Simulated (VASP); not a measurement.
# Se (Im-3m) in VASP: further runs

Se is run at these levels: LDA; tasks: relaxation of cell and atoms.

All numbers are computed with VASP 6.6.1; they aren't measurements. Logs are shortened: lines on timing, memory, paths and dates and some standing lists are left out, and cuts for length are marked.

**1. The cell of the first run**

Symmetry: Im-3m, No. 229, cubic system. The conventional cell has a = 2.765 Å, b = 2.765 Å, c = 2.765 Å, α = 90.00°, β = 90.00°, γ = 90.00°. Se (site symmetry m-3m) has 14 Se at 2.39 to 2.77 Å within 3.2 Å.

This isn't the form of Se at room conditions, which is trigonal, of chains.

**2. Relaxation of cell and atoms, LDA, target pressure 250 GPa, at which the enthalpy is minimised**

Input file INCAR:

```
SYSTEM = Se
PREC = Accurate ; ENCUT = 500
EDIFF = 1E-7 ; ISMEAR = 0
SIGMA = 0.1 ; LREAL = .FALSE.
LASPH = .TRUE. ; NELM = 120
ALGO = Normal ; ISIF = 3
LWAVE = .FALSE. ; LCHARG = .FALSE.
IBRION = 2 ; NSW = 70
EDIFFG = -0.004 ; PSTRESS = 2500.0
GGA_COMPAT = .FALSE. ; NELMIN = 4
```

Input file KPOINTS:

```
regular mesh
0
G
  20 20 20
  0 0 0
```

Input file POSCAR:

```
Se
1.0
   -1.3825233778      1.3825233778      1.3825233778
    1.3825233778     -1.3825233778      1.3825233778
    1.3825233778      1.3825233778     -1.3825233778
Se
1
Direct
    0.0000000000      0.0000000000      0.0000000000
```

Potentials or basis: VASP PAW LDA potentials, release 64 (Se).

The run is started by

```console
$ cat potpaw_LDA.64/Se/POTCAR > POTCAR
$ mpirun -np 1 vasp_std > vasp.out
```

OUTCAR:

```text
SYSTEM = Se
   PREC = Accurate
   ENCUT = 500
   EDIFF = 1E-7
   ISMEAR = 0
   LREAL = .FALSE.
   LASPH = .TRUE.
   NELM = 120
   ISIF = 3
   IBRION = 2
   NSW = 70
   EDIFFG = -0.004
   PSTRESS = 2500.0
   NELMIN = 4

 ion  position               nearest neighbor table
   1  0.000  0.000  0.000-

  LATTYP: Found a body centered cubic cell.
 ALAT       =     2.7650467556

  Lattice vectors:

 A1 = (  -1.3825233778,   1.3825233778,   1.3825233778)
 A2 = (   1.3825233778,  -1.3825233778,   1.3825233778)
 A3 = (   1.3825233778,   1.3825233778,  -1.3825233778)

Analysis of symmetry for initial positions (statically):
=====================================================================
 Subroutine PRICEL returns:
 Original cell was already a primitive cell.

 Routine SETGRP: Setting up the symmetry group for a
 body centered cubic supercell.

 Subroutine GETGRP returns: Found 48 space group operations
 (whereof 48 operations were pure point group operations)
 out of a pool of 48 trial point group operations.

The static configuration has the point symmetry O_h .

Analysis of symmetry for dynamics (positions and initial velocities):
=====================================================================
 Subroutine PRICEL returns:
 Original cell was already a primitive cell.

 Routine SETGRP: Setting up the symmetry group for a
 body centered cubic supercell.

 Subroutine GETGRP returns: Found 48 space group operations
 (whereof 48 operations were pure point group operations)
 out of a pool of 48 trial point group operations.

The dynamic configuration has the point symmetry O_h .

 Subroutine INISYM returns: Found 48 space group operations
 (whereof 48 operations are pure point group operations),
 and found     1 'primitive' translations

----------------------------------------------------------------------------------------

                                     Primitive cell

  volume of cell :      10.5701

  direct lattice vectors                    reciprocal lattice vectors
    -1.382523378  1.382523378  1.382523378     0.000000000  0.361657537  0.361657537
     1.382523378 -1.382523378  1.382523378     0.361657537  0.000000000  0.361657537
     1.382523378  1.382523378 -1.382523378     0.361657537  0.361657537  0.000000000

[... 90 lines left out ...]
   TEBEG  =    0.0;   TEEND  =   0.0 temperature during run
   PSTRESS= 2500.0 pullay stress
   NELECT =       6.0000    total number of electrons
   NUPDOWN=      -1.0000    fix difference up-down
   EMIN   =  10.00;   EMAX   =-10.00  energy-range for DOS
   EFERMI =   0.00;   METHOD = LEGACY
   ISMEAR =     0;   SIGMA  =   0.10  broadening in eV -4-tet -1-fermi 0-gaus
   EFERMI_NEDOS =   21; number of points for ismear=-14 and -15
   IALGO  =     38    algorithm
   IMIX   =      4    mixing-type and parameters
     AMIX     =   0.40;   BMIX     =  1.00
     AMIX_MAG =   1.60;   BMIX_MAG =  1.00
  volume/ion in A,a.u.               =      10.57        71.33
  Fermi-wavevector in a.u.,A,eV,Ry     =   1.355500  2.561523 24.999066  1.837380
  Thomas-Fermi vector in A             =   2.482582
   LORBIT       =      0    0 simple, 1 ext, 2 COOP (PROOUT), +10 PAW based schemes
   GGA     = CA    functional components
   LHFCALC =     F    Hartree Fock is set to
   AEXX    =    0.0000 exact exchange contribution
   IVDW    =     0    specifies the selected vdW correction
   LEPSILON=     F    determine dielectric tensor
   LRPA    =     F    only Hartree local field effects (RPA)
 conjugate gradient relaxation of ions
 non-spin polarized calculation
 Gauss-broadening in eV      SIGMA  =   0.10
  energy-cutoff  :      500.00
  volume of cell :       10.57
 maximum number of plane-waves:       277
 NGX is ok and might be reduce to    18

--------------------------------------- Ionic step        1  -------------------------------------------

 number of electron       6.0000002 magnetization

 Free energy of the ion-electron system (eV)
  ---------------------------------------------------
  ext. energy  EPLUGINS =         0.00000000
  ---------------------------------------------------
  free energy    TOTEN  =        -0.73597720 eV

  energy without entropy =       -0.73384817  energy(sigma->0) =       -0.73491268

------------------------ aborting loop because EDIFF is reached ----------------------------------------

  FORCE on cell =-STRESS in cart. coord.  units (eV):
  Direction    XX          YY          ZZ          XY          YZ          ZX
  --------------------------------------------------------------------------------------
  -------------------------------------------------------------------------------------
  Total       12.6228523     12.6228523     12.6228523     -0.0000000     -0.0000000     -0.0000000
  in kB     1913.3333492   1913.3333492   1913.3333492     -0.0000000     -0.0000000     -0.0000000
  external PRESSURE =    -586.6666508 kB  Pullay stress =    2500.0000000 kB
[... 135 lines left out ...]
--------------------------------------- Ionic step        5  -------------------------------------------

 number of electron       5.9999998 magnetization

 Free energy of the ion-electron system (eV)
  ---------------------------------------------------
  ext. energy  EPLUGINS =         0.00000000
  ---------------------------------------------------
  free energy    TOTEN  =         0.26506184 eV

  energy without entropy =        0.26666644  energy(sigma->0) =        0.26586414

 E-fermi :  18.3225     XC(G=0): -14.2293

 val. band max:       18.2898547640   @ k =  -0.3500   0.3500   0.1000
 cond. band min:      18.3495755951   @ k =   0.3000   0.1500   0.0500
 fundamental gap:      0.0597208311
 Fermi energy:        18.3225293685

 k-point     1 :       0.0000    0.0000    0.0000
  band No.  band energies     occupation
      1      -7.8218      2.00000
      2      27.2055      0.00000
      3      27.2055      0.00000
      4      27.2055      0.00000
      5      32.8755      0.00000
      6      32.8755      0.00000
      7      32.8755      0.00000
[... 221 lines left out ...]
 k-point    24 :       0.2500    0.1000    0.0000
  band No.  band energies     occupation
      1      -3.7794      2.00000
      2      12.6267      2.00000
      3      18.3522      0.67498
      4      22.2443      0.00000
      5      28.4810      0.00000
      6      30.9026      0.00000
      7      34.9594      0.00000

 [... further k-points ...]

------------------------ aborting loop because EDIFF is reached ----------------------------------------

  FORCE on cell =-STRESS in cart. coord.  units (eV):
  Direction    XX          YY          ZZ          XY          YZ          ZX
  --------------------------------------------------------------------------------------
  -------------------------------------------------------------------------------------
  Total       15.3501951     15.3501951     15.3501951      0.0000000      0.0000000      0.0000000
  in kB     2499.8663935   2499.8663935   2499.8663935      0.0000000      0.0000000      0.0000000
  external PRESSURE =      -0.1336065 kB  Pullay stress =    2500.0000000 kB
[... 20 lines left out ...]
  energy  without entropy=        0.2666664410  energy(sigma->0) =        0.26586414

  enthalpy is  TOTEN    =        15.6160773208 eV   P V=       15.3510154839

 reached required accuracy - stopping structural energy minimisation
```

Run time: 56 s. Hardware: 1 thread of Intel Xeon 8481C, shared host; peak memory 0.13 GiB.

Results:

```yaml
Free_energy: 0.2651 eV
Relaxed_volume: 9.84 Å³/atom
Relaxed_cell: a = 2.338 Å, b = 2.338 Å, c = 2.338 Å, α = 109.47°, β = 109.47°, γ = 109.47°
Space_group_after_relaxing_to_0.1_Å: Im-3m (No. 229)
Energy_change_on_relaxing_the_run_minimises_the_enthalpy: +1001.0 meV/atom
Ionic_steps: 5
Pressure_after_relaxing: 250.0 GPa
Band_gap_on_the_k_mesh: zero (bands 3 and 4 overlap by 18.48 eV)
```

The path:
| step | energy change (eV) | largest force (eV/Å) | pressure (GPa) | volume (Å³) |
| --- | --- | --- | --- | --- |
| 1 | 0.0000 | 0.0000 | 191.33 | 10.57 |
| 2 | 18.0226 | 0.0000 | 1491.57 | 5.69 |
| 3 | 0.7517 | 0.0000 | 235.04 | 10.00 |
| 4 | 0.9112 | 0.0000 | 244.61 | 9.90 |
| 5 | 1.0010 | 0.0000 | 249.99 | 9.84 |

Final structure:
```
CELL_PARAMETERS angstrom
-1.34984 1.34984 1.34984
1.34984 -1.34984 1.34984
1.34984 1.34984 -1.34984
ATOMIC_POSITIONS crystal
Se 0.00000 0.00000 0.00000
```

Caveat: the cell is relaxed towards a set pressure, so the run minimises the enthalpy, not the energy.

**3. Relaxation of cell and atoms, LDA, target pressure 30 GPa, at which the enthalpy is minimised**

This run uses another cell than the first one, of 15.38 Å³/atom.

Input file INCAR:

```
PREC = Accurate
ENCUT = 500
EDIFF = 1E-7
ISMEAR = 0
SIGMA = 0.1
LREAL = False
LASPH = True
NELM = 120
ALGO = Normal
ISIF = 3
LWAVE = False
LCHARG = False
GGA = CA
IBRION = 2
NSW = 70
EDIFFG = -0.004
PSTRESS = 300.0
GGA_COMPAT = False
NELMIN = 4
```

Input file KPOINTS:

```
Automatic mesh
0
Gamma
  20 20 20
```

Input file POSCAR:

```
Se
1.0
   -1.5664705418      1.5664705418      1.5664705418
    1.5664705418     -1.5664705418      1.5664705418
    1.5664705418      1.5664705418     -1.5664705418
Se
1
Direct
    0.0000000000      0.0000000000      0.0000000000
```

Potentials or basis: VASP PAW LDA potentials, release 64 (Se).

The run is started by

```console
$ cat potpaw_LDA.64/Se/POTCAR > POTCAR
$ mpirun -np 1 vasp_std > vasp.out
```

It took 33 s on 1 thread of Intel Xeon 8481C, shared host; peak memory 0.14 GiB.

It converged, with:

| Item | Value |
| --- | --- |
| Free energy | -3.4416 eV |
| Relaxed volume | 15.42 Å³/atom |
| Relaxed cell | a = 2.716 Å, b = 2.716 Å, c = 2.716 Å, α = 109.47°, β = 109.47°, γ = 109.47° |
| Space group after relaxing (to 0.1 Å) | Im-3m (No. 229) |
| Energy change on relaxing (the run minimises the enthalpy) | -7.5 meV/atom |
| Ionic steps | 3 |
| Pressure after relaxing | 30.0 GPa |
| Band gap on the k mesh | zero (bands 3 and 4 overlap by 10.08 eV) |

Step by step:
| step | energy change (eV) | largest force (eV/Å) | pressure (GPa) | volume (Å³) |
| --- | --- | --- | --- | --- |
| 1 | 0.0000 | 0.0000 | 30.55 | 15.38 |
| 2 | -0.0217 | 0.0000 | 28.96 | 15.49 |
| 3 | -0.0075 | 0.0000 | 30.00 | 15.42 |

Final structure:
```
CELL_PARAMETERS angstrom
-1.56782 1.56782 1.56782
1.56782 -1.56782 1.56782
1.56782 1.56782 -1.56782
ATOMIC_POSITIONS crystal
Se 0.00000 0.00000 0.00000
```

Levels at points of the mesh, in eV from the Fermi level:
| k point | band 1 | band 2 | band 3 | band 4 | band 5 | band 6 |
| --- | --- | --- | --- | --- | --- | --- |
| (0.00, 0.00, 0.00) | -19.09 | 4.56 | 4.56 | 4.56 | 13.10 | 13.10 |
| (0.50, 0.00, 0.00) | -13.73 | -9.23 | 0.16 | 2.93 | 7.23 | 7.97 |
| (0.50, 0.50, 0.50) | -9.59 | -4.47 | -4.47 | -4.47 | 2.61 | 2.61 |

Caveat: the cell is relaxed towards a set pressure, so the run minimises the enthalpy, not the energy.

(Part 1 of 2 ends here.)

The gap in the log of VASP goes by the Fermi energy; the results here count the filled bands.